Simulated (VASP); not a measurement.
Input of a VASP 6.6.1 run:

INCAR

```
PREC = Accurate
ENCUT = 500
EDIFF = 1E-7
ISMEAR = 0
SIGMA = 0.01
LREAL = False
LASPH = True
NELM = 120
ALGO = Normal
ISIF = 3
LWAVE = False
LCHARG = False
GGA = PE
IBRION = 2
NSW = 80
EDIFFG = -0.03
GGA_COMPAT = False
NELMIN = 4
```

KPOINTS

```
Automatic mesh
0
Gamma
  6 6 4
```

POSCAR

```
SnSe2
1.0
    3.8110000000      0.0000000000      0.0000000000
   -1.9055000000      3.3004230000      0.0000000000
    0.0000000000      0.0000000000      6.1360000000
Sn Se
1 2
Direct
    0.0000000000      0.0000000000      0.0000000000
    0.3333333333      0.6666666667      0.2490000000
    0.6666666667      0.3333333333      0.7510000000
```

Potentials or basis: VASP PAW PBE potentials, release 64 (Sn_d, Se).

Command:

```sh
$ cat potpaw_PBE.64/Sn_d/POTCAR potpaw_PBE.64/Se/POTCAR > POTCAR
$ mpirun -np 1 vasp_std > vasp.out
```

(1) Predict the relaxed volume.

(2) What does it give for the band gap on the k mesh?

(3) What does it give for the space group after relaxing (to 0.1 Å)?

## Answers

(1) 29.83 Å³/atom.

(2) 0.69 eV (least direct gap 1.09 eV).

(3) P-3m1 (No. 164).

Caveat: the volume moved by over 15 % at a fixed basis, so the end points are rough; semilocal functionals underestimate gaps, and a narrow one can read as zero; spin-orbit coupling is left out, which moves the levels of the heavy elements; this functional lacks dispersion, which binds layers or chains, so the pressure and a relaxed spacing across them are unreliable.

Timing: the PBE cell relaxation behind this (3 atoms in its input) took 5.2 min of wall time on one MPI rank of Intel Xeon 8481C. The host was shared with other jobs, which can slow a run.
